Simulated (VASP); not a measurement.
TiN:

```xyz
2
Lattice="0.0000 2.1050 2.1050 2.1050 0.0000 2.1050 2.1050 2.1050 0.0000" Properties=species:S:1:pos:R:3 pbc="T T T"
Ti    0.0000    0.0000    0.0000
N     2.1050    2.1050    2.1050
```

* Program: VASP 6.6.1
* Task: relaxation of cell and atoms
* Functional: LDA
* Potentials or basis: VASP PAW LDA potentials, release 64 (Ti_sv, N)
* Cutoff: 600 eV
* k mesh: 8 × 8 × 8
* Occupations: gaussian, width 0.1 eV
* Spin: no spin polarisation

At the start: pressure -7.1 GPa; volume 9.33 Å³/atom.

Task: How do energy, volume and symmetry change on relaxing?

Result: Over 3 steps the energy falls by 5.0 meV/atom and the volume is 9.11 Å³/atom (-2.3 %); space group Fm-3m (No. 225, to 0.1 Å) before and after.

Step by step:
| step | energy change (eV) | largest force (eV/Å) | pressure (GPa) | volume (Å³) |
| --- | --- | --- | --- | --- |
| 1 | 0.0000 | 0.0000 | -7.14 | 18.65 |
| 2 | 0.0154 | 0.0000 | 12.66 | 17.56 |
| 3 | -0.0099 | 0.0000 | -0.07 | 18.22 |

Final structure:
```yaml
crystal:
  lattice:
    - [0.00000, 2.08860, 2.08860]
    - [2.08860, 0.00000, 2.08860]
    - [2.08860, 2.08860, 0.00000]
  atoms:
    - { symbol: Ti, position: [0.00000, 0.00000, 0.00000] }
    - { symbol: N, position: [0.50000, 0.50000, 0.50000] }
```

Caveat: an odd number of electrons without spin polarisation forces a metal; a magnetic or distorted state may lie lower.

The LDA cell relaxation behind this (2 atoms in its input) needed 14 s of wall time on one MPI rank of Intel Xeon 8481C. Command: `mpirun -np 1 vasp_std > vasp.out`. The host was shared with other jobs.
